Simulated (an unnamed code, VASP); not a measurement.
Two plane-wave programs on ZnSe

File POSCAR:

```
ZnSe
1.0
    0.0000000000      2.7899343746      2.7899343746
    2.7899343746      0.0000000000      2.7899343746
    2.7899343746      2.7899343746      0.0000000000
Zn Se
1 1
Direct
    0.0000000000      0.0000000000      0.0000000000
    0.2500000000      0.2500000000      0.2500000000
```

The input INCAR.step1:

```
SYSTEM = ZnSe
ALGO = Normal ; EDIFF = 1E-5
ENCUT = 520 ; GGA = PE
ISIF = 2 ; ISMEAR = 0
LASPH = .True. ; LREAL = .False.
LWAVE = .True. ; NBANDS = 16
NELM = 60 ; PREC = Accurate
SIGMA = 0.01
```

Contents of INCAR.step2:

```
SYSTEM = ZnSe
ALGO = Normal ; EDIFF = 1E-6
ENCUT = 520 ; GGA = PE
HFSCREEN = 0.2079 ; ISIF = 2
ISMEAR = 0 ; ISTART = 1
LASPH = .True. ; LCHARG = .True.
LELF = .True. ; LHFCALC = .True.
LREAL = .False. ; LVHAR = .True.
LWAVE = .False. ; NBANDS = 16
NELM = 60 ; PREC = Accurate
PRECFOCK = Normal ; SIGMA = 0.01
```

The input KPOINTS:

```
k-points
0
Gamma
  6 6 6
  0 0 0
```

Input for the unnamed code:

```yaml
crystal:
  lattice:
    - [0.0, 2.7899343746, 2.7899343746]
    - [2.7899343746, 0.0, 2.7899343746]
    - [2.7899343746, 2.7899343746, 0.0]
  atoms:
    - { symbol: Zn, position: [0.0, 0.0, 0.0] }
    - { symbol: Se, position: [0.25, 0.25, 0.25] }
kpoints:
  mp_grid: { grid: [6, 6, 6] }
  band_path:
    path:
      - [0.0, 0.0, 0.0]
      - [-0.5, -0.5, 0.0]
      - [-0.375, -0.375, 0.25]
      - [-0.375, 0.0, 0.375]
      - [0.0, 0.0, 0.5]
      - [-0.5, -0.25, 0.25]
    npoints: 1
hamiltonian:
  xc: hse06
scf:
  occupations: { method: fixed }
  n_extra_bands: 4
output:
  forces: true
  stress: true
  eigenvalues: true
```

Change from the starting cell: hydrostatic strain -1.5%.

Alike in both runs: task single point; functional HSE06; k mesh 6 × 6 × 6; no spin polarisation.

|  | VASP | unnamed code |
| --- | --- | --- |
| version | VASP 6.6.1 | unnamed code |
| potentials or method | VASP PAW PBE potentials, release 64 (Zn, Se) | plane waves, PAW |
| plane-wave cutoff (eV) | 520 | 420 |
| occupations | gaussian, width 0.01 eV | fixed |
| valence electrons in the cell | 18 | 28 |

|  | VASP | unnamed code | unnamed code less VASP |
| --- | --- | --- | --- |
| gap on the k mesh at the Fermi level (eV) | 2.62 | 2.63 | +0.009 |
| pressure (GPa) | 4.6 | 4.6 | 0.00 |

VASP's potentials hold 18 valence electrons a cell and the unnamed code's 28, so a difference there can come from the potentials and not from the codes. The unnamed code's warnings: stress exchange threshold loose, stress scf threshold loose.

Cost of the runs:

|  | unnamed code | VASP |
| --- | --- | --- |
| wall time | 111 s | not given |
| run on | 4 threads | 1 core |
| processor | Intel Xeon at 2.5 GHz (Skylake/Cascade Lake) | Intel Xeon Platinum 8488C (Sapphire Rapids) |
| launch command | `dft run input.yaml --threads 4 --pin off --max-ram 4608MiB --backend cpu --events-out ev --progress --plain --runs-dir out` | `mpirun -np 1 vasp_std > vasp.out` |

Each time is that of a single run on a shared host, so it is rough. A run may also have computed things that aren't shown. The unnamed code was a development build.
